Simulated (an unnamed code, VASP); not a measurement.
# Si2MoN4: VASP beside the unnamed code

```xyz
7
Lattice="2.9521 0.0000 0.0000 -1.4760 2.5566 0.0000 0.0000 0.0000 29.6000" Properties=species:S:1:pos:R:3 pbc="T T T"
N     0.0000    0.0000   14.9701
N     1.4760    0.8522   17.1909
N     1.4760    0.8522   19.6416
N     0.0000    0.0000   21.8726
Si    1.4760    0.8522   15.4439
Si    1.4760    0.8522   21.3852
Mo    0.0000    1.7044   18.4155
```

Alike in both runs: task single point; functional PBE; dispersion D3(BJ); k mesh 12 × 12 × 1; occupations gaussian, width 0.04 eV; no spin polarisation.

|  | VASP | unnamed code |
| --- | --- | --- |
| version | VASP 6.6.1 | unnamed code |
| potentials or method | VASP PAW PBE potentials, release 64 (N, Si, Mo_sv) | scalar-relativistic, plane waves, PAW |
| plane-wave cutoff (eV) | 520 | 420 |
| valence electrons in the cell | 42 | 42 |

```tsv
	VASP	unnamed code	unnamed code less VASP
gap on the k mesh at the Fermi level (eV)	1.34	1.34	-0.003
least direct gap on the mesh (eV)	1.83	1.83	0.000
rms of the force components (eV/Å)	0.079	0.078	-0.0013
```

The unnamed code's warnings: xc potential rough in thin density.

Run times:

|  | VASP | unnamed code |
| --- | --- | --- |
| wall time | not given | 1.9 s |
| run on | 1 core | 4 threads |
| processor | Intel Xeon 8481C | AMD EPYC 9R45 (Zen 5) |
| launch command | `mpirun -np 1 vasp_std > vasp.out` | `dft run input.yaml --threads 4 --pin off --max-ram 10240MiB --backend cpu --events-out ev --progress --plain --runs-dir out` |

Each time is that of a single run on a shared host, so it is rough. A time includes anything else that the run computed. The unnamed code was a development build.
